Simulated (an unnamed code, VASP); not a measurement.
# NbCSeS in VASP and in the unnamed code

Contents of INCAR:

```
ALGO = Normal
DIPOL = 0.5 0.5 0.343
EDIFF = 1E-6
ENCUT = 520
GGA = PE
IDIPOL = 3
ISIF = 2
ISMEAR = 0
ISPIN = 2
IVDW = 12
LASPH = True
LCHARG = False
LDIPOL = True
LMAXMIX = 4
LORBIT = 11
LREAL = False
LWAVE = False
MAGMOM = 0 0 0 2
NBANDS = 26
NELM = 150
PREC = Accurate
SIGMA = 0.1
```

KPOINTS

```
k-points
0
Gamma
  9 9 1
```

The input POSCAR:

```
NbCSeS
1.0
    3.3773692121      0.0000000000      0.0000000000
   -1.6886846060      2.9248875357      0.0000000000
    0.0000000000      0.0000000000     20.2427109261
Nb S Se C
1 1 1 1
Direct
    0.0000000000      0.0000000000      0.2833078999
    0.3333333333      0.6666666667      0.3577935264
    0.3333333333      0.6666666667      0.1976019919
    0.6666666667      0.3333333333      0.5341533041
```

Input for the unnamed code:

```yaml
crystal:
  lattice:
    - [3.3773692121, 0.0, 0.0]
    - [-1.688684606, 2.9248875357, 0.0]
    - [0.0, 0.0, 20.2427109261]
  atoms:
    - { symbol: Nb, position: [0.0, 0.0, 0.2833078999] }
    - { symbol: S, position: [0.3333333333, 0.6666666667, 0.3577935264] }
    - { symbol: Se, position: [0.3333333333, 0.6666666667, 0.1976019919] }
    - { symbol: C, position: [0.6666666667, 0.3333333333, 0.5341533041], spin: 2.0 }
basis:
  ecutwfc: 420
kpoints:
  mp_grid: { grid: [9, 9, 1] }
hamiltonian:
  xc: pbe
  dispersion: d3bj
scf:
  occupations: { method: gaussian, width: 0.1 }
output:
  forces: true
  eigenvalues: true
  populations: true
magnetization:
  spin_polarized: true
efield:
  axis: 3
  dipole_correction: true
  ramp_width: 0.04
```

Alike in both runs: task single point; functional PBE; dispersion D3(BJ); k mesh 9 × 9 × 1; occupations gaussian, width 0.1 eV; collinear spin.

```csv
,VASP,unnamed code
version,VASP 6.6.1,unnamed code
potentials or method,"VASP PAW PBE potentials, release 64 (Nb_sv, S, Se, C), cutoff 520 eV","scalar-relativistic, plane waves, PAW"
valence electrons in the cell,29,39
```

|  | VASP | unnamed code | unnamed code less VASP |
| --- | --- | --- | --- |
| gap on the k mesh at the Fermi level (eV) | none | none | - |
| rms of the force components (eV/Å) | 0.040 | 0.037 | -0.0034 |
| net moment per atom (μB) | 0.50 | 0.50 | 0.000 |
| size of the moment on the site where the two differ most (μB) | 0.96 | 1.78 | +0.812 |

Site moments also hang on the region over which each program counts them. Atom by atom the forces differ by 0.010 eV/Å (rms over components). A gap of «none» marks a metal or a gap that the smearing closes. VASP's potentials hold 29 valence electrons a cell and the unnamed code's 39, so a difference there can come from the potentials and not from the codes.

Time and hardware:

- unnamed code: 14 s of wall time on 1 thread of an Intel Xeon Platinum 8488C (Sapphire Rapids), started by `dft run input.yaml --threads 1 --pin off --max-ram 3072MiB --backend cpu --events-out ev --progress --plain --runs-dir out`.

Each run was timed once on a shared host, so it is rough. A time includes anything else that the run computed. The unnamed code was a development build.
